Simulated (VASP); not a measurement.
Crystal: GaP.

```
Ga P
1.0
     0.00000    2.55854    2.55854
     2.55854    0.00000    2.55854
     2.55854    2.55854    0.00000
Ga P
1 1
Direct
  0.00000 0.00000 0.00000
  0.50000 0.50000 0.50000
```

Base run:

* Program: VASP 6.6.1
* Functional: r2SCAN
* Potentials or basis: VASP PAW PBE potentials, release 64 (Ga_d, P)
* Cutoff: 550 eV
* k mesh: 8 × 8 × 8
* Occupations: fermi-dirac, width 0.02 eV
* Spin: no spin polarisation

Its results: band gap on the k mesh zero (bands 9 and 10 overlap by 3.35 eV); pressure -0.2 GPa.

Problem. The run is repeated on the same cell with these changes: functional from r2SCAN to PBE; cutoff from 550 eV to 500 eV; k mesh from 8 × 8 × 8 to 10 × 10 × 10. What comes out?

Solution. Band gap on the k mesh zero (bands 9 and 10 overlap by 3.22 eV); pressure 2.3 GPa.

Several settings changed at once.

Caveats: the structure was generated, so it needn't be the stable form of GaP; the PAW data sets were made with another functional, which shifts forces and pressure a little (at least some runs).

Wall times with 2 atoms in the input: PBE single point, 31 s; r2SCAN single point, 65 s. They ran on one MPI rank of Intel Xeon Platinum 8259CL (Skylake/Cascade Lake). Launch command: `mpirun -np 1 vasp_std > vasp.out`. Each time covers all that its run computed. The hosts were shared, so the times are rough.
